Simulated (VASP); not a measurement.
The system is MoS2.

```xyz
6
Lattice="3.2107 0.0000 0.0000 -1.6054 2.7805 0.0000 0.0000 0.0000 12.4862" Properties=species:S:1:pos:R:3 pbc="T T T"
Mo    1.6054    0.9268    9.3646
Mo    0.0000    1.8537    3.1215
S     1.6054    0.9268    4.7073
S     0.0000    1.8537   10.9504
S     1.6054    0.9268    1.5358
S     0.0000    1.8537    7.7789
```

Base run:

* Program: VASP 6.6.1
* Functional: PBE
* Dispersion: D4
* Potentials or basis: VASP PAW PBE potentials, release 64 (Mo_sv, S)
* Cutoff: 520 eV
* k mesh: 10 × 10 × 3
* Occupations: fermi-dirac, width 0.05 eV
* Spin: no spin polarisation

Its results: band gap on the k mesh 0.97 eV (least direct gap 1.77 eV); pressure -6.9 GPa; largest force 0.680 eV/Å.

Q: The run is repeated on the same cell with these changes: dispersion from D4 to none. What comes out?

A: Band gap on the k mesh 0.97 eV (least direct gap 1.77 eV); pressure -3.6 GPa; largest force 0.662 eV/Å.

Dispersion adds attraction, which lowers the pressure at fixed volume and, as a term added to the energy, leaves the levels alone.

Caveats: the cell stands under tension; this functional lacks dispersion, which binds layers or chains, so the pressure and a relaxed spacing across them are unreliable (at least some runs).

A k mesh can miss the band edges.

Wall times with 6 atoms in the input: PBE+D4 single point, 65 s; PBE single point, 66 s. They ran on one MPI rank of AMD EPYC 9R45 (Zen 5). Launch command: `mpirun -np 1 vasp_std > vasp.out`. The times give a sense of scale, and aren't a controlled comparison. The hosts were shared, so the times are rough.
